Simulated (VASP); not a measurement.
# MoN2 (P6_3/mmc) in VASP: notebook

The runs below take MoN2 through single point, relaxation of cell and atoms, with PBE+D3(BJ).

Everything below comes from runs of VASP 6.6.1. Logs are shortened: lines on timing, memory, paths and dates and some standing lists are left out, and cuts for length are marked.

**1. The cell of the first run**

It takes space group P6_3/mmc (No. 194, hexagonal). The conventional cell has a = 3.017 Å, b = 3.017 Å, c = 7.034 Å, α = 90.00°, β = 90.00°, γ = 120.00°. Within 2.7 Å of Mo (site symmetry -6m2) lie 8 N at 2.03 to 2.47 Å. N (site symmetry 3m) has 4 Mo at 2.03 to 2.47 Å and 4 N at 2.09 to 2.25 Å within 2.7 Å.

**2. Single point, PBE+D3(BJ)**

INCAR reads:

```
  ALGO = Normal
  EDIFF = 1E-6
  ENCUT = 600
  GGA = PE
  GGA_COMPAT = False
  ISIF = 2
  ISMEAR = 0
  IVDW = 12
  LASPH = True
  LCHARG = True
  LELF = True
  LREAL = False
  LVHAR = True
  LWAVE = False
  NBANDS = 33
  NELM = 120
  PREC = Accurate
  SIGMA = 0.1
```

KPOINTS reads:

```
k-points
0
Gamma
  15 15 6
```

POSCAR reads:

```
MoN2
1.0
    3.0165801794      0.0000000000      0.0000000000
   -1.5082900897      2.6124350679      0.0000000000
    0.0000000000      0.0000000000      7.0340665506
Mo N
2 4
Direct
    0.3333333333      0.6666666667      0.2500000000
    0.6666666667      0.3333333333      0.7500000000
    0.3333333333      0.6666666667      0.6011147901
    0.6666666667      0.3333333333      0.1011147901
    0.3333333333      0.6666666667      0.8988852099
    0.6666666667      0.3333333333      0.3988852099
```

Potentials or basis: VASP PAW PBE potentials, release 64 (Mo_sv, N).

On the command line:

```sh
$ cat potpaw_PBE.64/Mo_sv/POTCAR potpaw_PBE.64/N/POTCAR > POTCAR
$ mpirun -np 1 vasp_std > vasp.out
```

OUTCAR:

```text
EDIFF = 1E-6
   ENCUT = 600
   GGA = PE
   ISIF = 2
   ISMEAR = 0
   IVDW = 12
   LASPH = True
   LREAL = False
   NELM = 120
   PREC = Accurate
 IVDW          = 12

 ion  position               nearest neighbor table
   1  0.333  0.667  0.250-   4 2.03   6 2.03   4 2.03   6 2.03   4 2.03   6 2.03   5 2.47   3 2.47

   2  0.667  0.333  0.750-   3 2.03   5 2.03   3 2.03   5 2.03   3 2.03   5 2.03   4 2.47   6 2.47

   3  0.333  0.667  0.601-   2 2.03   2 2.03   2 2.03   1 2.47
   4  0.667  0.333  0.101-   1 2.03   1 2.03   1 2.03   2 2.47
   5  0.333  0.667  0.899-   2 2.03   2 2.03   2 2.03   1 2.47
   6  0.667  0.333  0.399-   1 2.03   1 2.03   1 2.03   2 2.47

  LATTYP: Found a hexagonal cell.
 ALAT       =     3.0165801794
 C/A-ratio  =     2.3318016205

  Lattice vectors:

 A1 = (   3.0165801794,   0.0000000000,   0.0000000000)
 A2 = (  -1.5082900897,   2.6124350679,   0.0000000000)
 A3 = (   0.0000000000,   0.0000000000,   7.0340665506)

Analysis of symmetry for initial positions (statically):
=====================================================================
 Subroutine PRICEL returns:
 Original cell was already a primitive cell.

 Routine SETGRP: Setting up the symmetry group for a
 hexagonal supercell.

 Subroutine GETGRP returns: Found 24 space group operations
 (whereof 12 operations were pure point group operations)
 out of a pool of 24 trial point group operations.

The static configuration has the point symmetry D_3d.
 The point group associated with its full space group is D_6h.

Analysis of symmetry for dynamics (positions and initial velocities):
=====================================================================
 Subroutine PRICEL returns:
 Original cell was already a primitive cell.

 Routine SETGRP: Setting up the symmetry group for a
 hexagonal supercell.

 Subroutine GETGRP returns: Found 24 space group operations
 (whereof 12 operations were pure point group operations)
 out of a pool of 24 trial point group operations.

The dynamic configuration has the point symmetry D_3d.
 The point group associated with its full space group is D_6h.

 Subroutine INISYM returns: Found 24 space group operations
 (whereof 12 operations are pure point group operations),
 and found     1 'primitive' translations

[... 96 lines left out ...]
   ISPIN  =      1    spin polarized calculation?
   LNONCOLLINEAR =      F non collinear calculations
   LSORBIT =      F    spin-orbit coupling
   LASPH  =      T    aspherical Exc in radial PAW
   ENCUT  =  600.0 eV  44.10 Ry    6.64 a.u.   6.02  6.02 14.05*2*pi/ulx,y,z
   NELM   =    120;   NELMIN=  2; NELMDL= -5     # of ELM steps
   EDIFF  = 0.1E-05   stopping-criterion for ELM
   LREAL  =      F    real-space projection
[... 7 lines left out ...]
   TEBEG  =    0.0;   TEEND  =   0.0 temperature during run
   PSTRESS=    0.0 pullay stress
   NELECT =      48.0000    total number of electrons
   NUPDOWN=      -1.0000    fix difference up-down
   EMIN   =  10.00;   EMAX   =-10.00  energy-range for DOS
   EFERMI =   0.00;   METHOD = LEGACY
   ISMEAR =     0;   SIGMA  =   0.10  broadening in eV -4-tet -1-fermi 0-gaus
   EFERMI_NEDOS =   21; number of points for ismear=-14 and -15
   IALGO  =     38    algorithm
   IMIX   =      4    mixing-type and parameters
     AMIX     =   0.40;   BMIX     =  1.00
     AMIX_MAG =   1.60;   BMIX_MAG =  1.00
  volume/ion in A,a.u.               =       9.24        62.35
  Fermi-wavevector in a.u.,A,eV,Ry     =   1.560389  2.948708 33.127665  2.434815
  Thomas-Fermi vector in A             =   2.663608
   LORBIT       =      0    0 simple, 1 ext, 2 COOP (PROOUT), +10 PAW based schemes
   GGA     = PE    functional components
   LHFCALC =     F    Hartree Fock is set to
   AEXX    =    0.0000 exact exchange contribution
   IVDW    =    12    specifies the selected vdW correction
   LEPSILON=     F    determine dielectric tensor
   LRPA    =     F    only Hartree local field effects (RPA)
 non-spin polarized calculation
 Gauss-broadening in eV      SIGMA  =   0.10
  energy-cutoff  :      600.00
  volume of cell :       55.43
 maximum number of plane-waves:      1884
   NGX = 13   NGY = 13   NGZ = 29

 number of electron      48.0000000 magnetization

 Free energy of the ion-electron system (eV)
  ---------------------------------------------------
  ext. energy  EPLUGINS =         0.00000000
  ---------------------------------------------------
  free energy    TOTEN  =       -52.50146987 eV

  energy without entropy =      -52.49532155  energy(sigma->0) =      -52.49839571

 E-fermi :  10.7209     XC(G=0): -13.1690

 val. band max:       10.7131803972   @ k =   0.2000   0.1333   0.0000
 cond. band min:      10.7216299277   @ k =   0.0000   0.0000   0.3333
 fundamental gap:      0.0084495305
 Fermi energy:        10.7208529487

 k-point     1 :       0.0000    0.0000    0.0000
  band No.  band energies     occupation
      1     -51.3523      2.00000
      2     -51.3484      2.00000
      3     -25.5247      2.00000
      4     -25.4180      2.00000
      5     -25.2388      2.00000
      6     -25.2388      2.00000
[... 853 lines left out ...]
     32      15.8856      0.00000
     33      16.6615      0.00000

 [... further k-points ...]

------------------------ aborting loop because EDIFF is reached ----------------------------------------

 Edisp (eV)   -2.08809

 E8    (eV) :    -0.8149

  FORCE on cell =-STRESS in cart. coord.  units (eV):
  Direction    XX          YY          ZZ          XY          YZ          ZX
  --------------------------------------------------------------------------------------
  -------------------------------------------------------------------------------------
  Total       7.19333     7.19333     7.08571     0.00000     0.00000     0.00000
  in kB     207.90933   207.90933   204.79867     0.00000     0.00000     0.00000
  external pressure =      206.87 kB  Pullay stress =        0.00 kB

 VOLUME and BASIS-vectors are now :
 -----------------------------------------------------------------------------
  energy-cutoff  :      600.00
  volume of cell :       55.43
      direct lattice vectors                 reciprocal lattice vectors
     3.016580179  0.000000000  0.000000000     0.331501217  0.191392317  0.000000000
    -1.508290090  2.612435068  0.000000000     0.000000000  0.382784633  0.000000000
     0.000000000  0.000000000  7.034066551     0.000000000  0.000000000  0.142165274

 POSITION                                       TOTAL-FORCE (eV/Angst)
 -----------------------------------------------------------------------------------
     -0.00000      1.74162      1.75852         0.000000      0.000000      0.000000
      1.50829      0.87081      5.27555        -0.000000     -0.000000      0.000000
     -0.00000      1.74162      4.22828        -0.000000     -0.000000     -0.033400
      1.50829      0.87081      0.71125        -0.000000      0.000000     -0.033400
     -0.00000      1.74162      6.32282        -0.000000     -0.000000      0.033400
      1.50829      0.87081      2.80579         0.000000      0.000000      0.033400
 -----------------------------------------------------------------------------------
    total drift:                                0.000000     -0.000000      0.000000

  FREE ENERGIE OF THE ION-ELECTRON SYSTEM (eV)
  ---------------------------------------------------
  free  energy   TOTEN  =       -54.5895628254 eV

  energy  without entropy=      -54.5834145086  energy(sigma->0) =      -54.58648867
```

stdout:

```text
POSCAR found type information on POSCAR MoN
 POSCAR found :  2 types and       6 ions
 scaLAPACK will be used
 LDA part: xc-table for (Slater+PW92), standard interpolation
 POSCAR, INCAR and KPOINTS ok, starting setup
 FFT: planning ... GRIDC
 FFT: planning ... GRID_SOFT
 FFT: planning ... GRID
 WAVECAR not read
 entering main loop
```

It took 2.3 min on 1 thread of Oxide Virtual Turin-like, shared host; peak memory 0.28 GiB.

What came out:

* Free energy: -54.5896 eV
* Pressure: 20.7 GPa
* Largest force: 0.033 eV/Å
* Band gap on the k mesh: zero (bands 24 and 25 overlap by 1.62 eV)
* Dispersion energy per atom: -0.348 eV

Forces in eV/Å, atoms in the order of the input:
```
Mo   0.000  0.000  0.000
Mo   0.000  0.000  0.000
N    0.000  0.000 -0.033
N    0.000  0.000 -0.033
N    0.000  0.000  0.033
N    0.000  0.000  0.033
```

Levels at points of the mesh, in eV from the Fermi level:
| k point | band 21 | band 22 | band 23 | band 24 | band 25 | band 26 | band 27 | band 28 |
| --- | --- | --- | --- | --- | --- | --- | --- | --- |
| (0.00, 0.00, 0.00) | -2.74 | -2.39 | -1.39 | -0.20 | 1.92 | 2.30 | 2.30 | 2.63 |
| (0.00, 0.00, 0.50) | -3.63 | -3.63 | 0.57 | 0.57 | 1.91 | 1.91 | 2.79 | 2.79 |

Caveat: the cell stands under pressure.

**3. Relaxation of cell and atoms, PBE+D3(BJ), target pressure 20.4 GPa, at which the enthalpy is minimised**

This run uses another cell than the first one, of 9.35 Å³/atom.

INCAR reads:

```
SYSTEM = MoN2
ALGO = Normal
EDIFF = 1E-7
EDIFFG = -0.003
ENCUT = 600
GGA = PE
GGA_COMPAT = .FALSE.
IBRION = 2
ISIF = 3
ISMEAR = 0
IVDW = 12
LASPH = .TRUE.
LCHARG = .FALSE.
LREAL = .FALSE.
LWAVE = .FALSE.
NELM = 120
NELMIN = 4
NSW = 50
PREC = Accurate
PSTRESS = 204.0
SIGMA = 0.1
```

KPOINTS reads:

```
k-points
0
G
  15 15 6
  0 0 0
```

POSCAR reads:

```
MoN2
1.0
    3.0285393701      0.0000000000      0.0000000000
   -1.5142696850      2.6227920309      0.0000000000
    0.0000000000      0.0000000000      7.0616268605
Mo N
2 4
Direct
    0.3333333333      0.6666666667      0.2500000000
    0.6666666667      0.3333333333      0.7500000000
    0.3333333333      0.6666666667      0.6011173772
    0.6666666667      0.3333333333      0.1011173772
    0.3333333333      0.6666666667      0.8988826228
    0.6666666667      0.3333333333      0.3988826228
```

Potentials or basis: VASP PAW PBE potentials, release 64 (Mo_sv, N).

On the command line:

```sh
$ cat potpaw_PBE.64/Mo_sv/POTCAR potpaw_PBE.64/N/POTCAR > POTCAR
$ mpirun -np 1 vasp_std > vasp.out
```

OUTCAR:

```text
SYSTEM = MoN2
   EDIFF = 1E-7
   EDIFFG = -0.003
   ENCUT = 600
   GGA = PE
   IBRION = 2
   ISIF = 3
   ISMEAR = 0
   IVDW = 12
   LASPH = .TRUE.
   LREAL = .FALSE.
   NELM = 120
   NELMIN = 4
   NSW = 50
   PREC = Accurate
   PSTRESS = 204.0
 IVDW          = 12

 ion  position               nearest neighbor table
   1  0.333  0.667  0.250-   4 2.04   6 2.04   4 2.04   6 2.04   4 2.04   6 2.04   5 2.48   3 2.48

   2  0.667  0.333  0.750-   3 2.04   5 2.04   3 2.04   5 2.04   3 2.04   5 2.04   4 2.48   6 2.48

   3  0.333  0.667  0.601-   2 2.04   2 2.04   2 2.04   1 2.48
   4  0.667  0.333  0.101-   1 2.04   1 2.04   1 2.04   2 2.48
   5  0.333  0.667  0.899-   2 2.04   2 2.04   2 2.04   1 2.48
   6  0.667  0.333  0.399-   1 2.04   1 2.04   1 2.04   2 2.48

  LATTYP: Found a hexagonal cell.
 ALAT       =     3.0285393701
 C/A-ratio  =     2.3316939282

  Lattice vectors:

 A1 = (   3.0285393701,   0.0000000000,   0.0000000000)
 A2 = (  -1.5142696850,   2.6227920309,   0.0000000000)
 A3 = (   0.0000000000,   0.0000000000,   7.0616268605)

Analysis of symmetry for initial positions (statically):
=====================================================================
 Subroutine PRICEL returns:
 Original cell was already a primitive cell.

 Routine SETGRP: Setting up the symmetry group for a
 hexagonal supercell.

 Subroutine GETGRP returns: Found 24 space group operations
 (whereof 12 operations were pure point group operations)
 out of a pool of 24 trial point group operations.

The static configuration has the point symmetry D_3d.
 The point group associated with its full space group is D_6h.

Analysis of symmetry for dynamics (positions and initial velocities):
=====================================================================
 Subroutine PRICEL returns:
 Original cell was already a primitive cell.

 Routine SETGRP: Setting up the symmetry group for a
 hexagonal supercell.

 Subroutine GETGRP returns: Found 24 space group operations
 (whereof 12 operations were pure point group operations)
 out of a pool of 24 trial point group operations.

The dynamic configuration has the point symmetry D_3d.
 The point group associated with its full space group is D_6h.

 Subroutine INISYM returns: Found 24 space group operations
 (whereof 12 operations are pure point group operations),
[... 119 lines left out ...]
   ISMEAR =     0;   SIGMA  =   0.10  broadening in eV -4-tet -1-fermi 0-gaus
   EFERMI_NEDOS =   21; number of points for ismear=-14 and -15
   IALGO  =     38    algorithm
   IMIX   =      4    mixing-type and parameters
     AMIX     =   0.40;   BMIX     =  1.00
     AMIX_MAG =   1.60;   BMIX_MAG =  1.00
  volume/ion in A,a.u.               =       9.35        63.09
  Fermi-wavevector in a.u.,A,eV,Ry     =   1.554251  2.937109 32.867563  2.415698
  Thomas-Fermi vector in A             =   2.658365
   LORBIT       =      0    0 simple, 1 ext, 2 COOP (PROOUT), +10 PAW based schemes
   GGA     = PE    functional components
   LHFCALC =     F    Hartree Fock is set to
   AEXX    =    0.0000 exact exchange contribution
   IVDW    =    12    specifies the selected vdW correction
   LEPSILON=     F    determine dielectric tensor
   LRPA    =     F    only Hartree local field effects (RPA)
 conjugate gradient relaxation of ions
 non-spin polarized calculation
 Gauss-broadening in eV      SIGMA  =   0.10
  energy-cutoff  :      600.00
  volume of cell :       56.09
 maximum number of plane-waves:      1902
   NGX = 13   NGY = 13   NGZ = 29

--------------------------------------- Ionic step        1  -------------------------------------------

 number of electron      47.9999998 magnetization

 Free energy of the ion-electron system (eV)
  ---------------------------------------------------
  ext. energy  EPLUGINS =         0.00000000
  ---------------------------------------------------
  free energy    TOTEN  =       -52.60436322 eV

  energy without entropy =      -52.59822854  energy(sigma->0) =      -52.60129588

------------------------ aborting loop because EDIFF is reached ----------------------------------------

 Edisp (eV)   -2.06256

 E8    (eV) :    -0.8048
[... 125 lines left out ...]
  energy  without entropy=      -54.5956011614  energy(sigma->0) =      -54.59866487

  enthalpy is  TOTEN    =       -47.5328957218 eV   P V=        7.0688328490

[... ionic steps 4 to 7 ...]

--------------------------------------- Ionic step        8  -------------------------------------------

 number of electron      48.0000001 magnetization

------------------------ aborting loop because EDIFF is reached ----------------------------------------
[... 87 lines left out ...]
--------------------------------------- Ionic step       10  -------------------------------------------

 number of electron      48.0000001 magnetization

 Free energy of the ion-electron system (eV)
  ---------------------------------------------------
  ext. energy  EPLUGINS =         0.00000000
  ---------------------------------------------------
  free energy    TOTEN  =       -52.50372137 eV

  energy without entropy =      -52.49764491  energy(sigma->0) =      -52.50068314

 E-fermi :  10.7186     XC(G=0): -13.1697

 val. band max:       10.7150955195   @ k =   0.3333   0.2000   0.0000
 cond. band min:      10.7500965833   @ k =   0.2667   0.2667   0.3333
 fundamental gap:      0.0350010638
 Fermi energy:        10.7185695700

 k-point     1 :       0.0000    0.0000    0.0000
  band No.  band energies     occupation
      1     -51.3503      2.00000
      2     -51.3463      2.00000
      3     -25.5219      2.00000
      4     -25.4138      2.00000
      5     -25.2384      2.00000
      6     -25.2384      2.00000
[... 733 lines left out ...]
     27      11.8168      0.00000
     28      12.3673      0.00000

 [... further k-points ...]

------------------------ aborting loop because EDIFF is reached ----------------------------------------

 Edisp (eV)   -2.08795

 E8    (eV) :    -0.8148
[... 33 lines left out ...]
  energy  without entropy=      -54.5855958588  energy(sigma->0) =      -54.58863409

  enthalpy is  TOTEN    =       -47.5332779918 eV   P V=        7.0583943225

 reached required accuracy - stopping structural energy minimisation
```

OSZICAR:

```text
N       E                     dE             d eps       ncg     rms          rms(c)
DAV:   1     0.524354626439E+03    0.52435E+03   -0.32106E+04  6056   0.199E+03
DAV:   2    -0.231615285137E+02   -0.54752E+03   -0.52901E+03  6740   0.542E+02
DAV:   3    -0.644673609831E+02   -0.41306E+02   -0.39329E+02  8180   0.130E+02
[... 97 lines left out ...]
DAV:   3    -0.525037239624E+02    0.83854E-05   -0.53701E-05  7596   0.388E-02    0.116E-02
DAV:   4    -0.525037219988E+02    0.19636E-05   -0.91936E-06  7420   0.228E-02    0.378E-03
DAV:   5    -0.525037215376E+02    0.46121E-06   -0.49575E-07  5872   0.539E-03    0.117E-03
DAV:   6    -0.525037213875E+02    0.15013E-06   -0.45602E-08  3392   0.175E-03    0.407E-04
DAV:   7    -0.525037213700E+02    0.17501E-07   -0.11298E-08  3176   0.903E-04
  10 F= -.47533278E+02 E0= -.47530240E+02  d E =-.173435E-04
```

Run time: 13 min. Hardware: 1 thread of Oxide Virtual Turin-like, shared host; peak memory 0.29 GiB.

Results:

```yaml
Free_energy: -54.5917 eV
Relaxed_volume: 9.24 Å³/atom
Relaxed_cell: a = 3.019 Å, b = 3.019 Å, c = 7.023 Å, α = 90.00°, β = 90.00°, γ = 120.00°
Space_group_after_relaxing_to_0.1_Å: P6_3/mmc (No. 194)
Energy_change_on_relaxing_the_run_minimises_the_enthalpy: +12.5 meV/atom
Ionic_steps: 10
Pressure_after_relaxing: 20.4 GPa
Band_gap_on_the_k_mesh: zero (bands 24 and 25 overlap by 1.63 eV)
Dispersion_energy_per_atom: -0.348 eV
```

The path:
```csv
step,energy change (eV),largest force (eV/Å),pressure (GPa),volume (Å³)
1,0.0000,0.1000,16.18,56.09
2,0.2928,0.4538,31.25,54.12
3,0.0652,0.0512,20.28,55.52
4,0.0667,0.0543,20.36,55.51
5,0.0729,0.0097,20.43,55.45
6,0.0745,0.0011,20.45,55.44
7,0.0730,0.0050,20.31,55.45
8,0.0722,0.0072,20.23,55.46
9,0.0766,0.0044,20.45,55.42
10,0.0753,0.0009,20.39,55.44
```

Final structure:
```
Mo N
1.0
     3.01894    0.00000    0.00000
    -1.50947    2.61448    0.00000
     0.00000    0.00000    7.02338
Mo N
2 4
Direct
  0.33333 0.66667 0.25000
  0.66667 0.33333 0.75000
  0.33333 0.66667 0.60086
  0.66667 0.33333 0.10086
  0.33333 0.66667 0.89914
  0.66667 0.33333 0.39914
```

Caveat: the cell is relaxed towards a set pressure, so the run minimises the enthalpy, not the energy.

The gap in the log of VASP goes by the Fermi energy; the results here count the filled bands.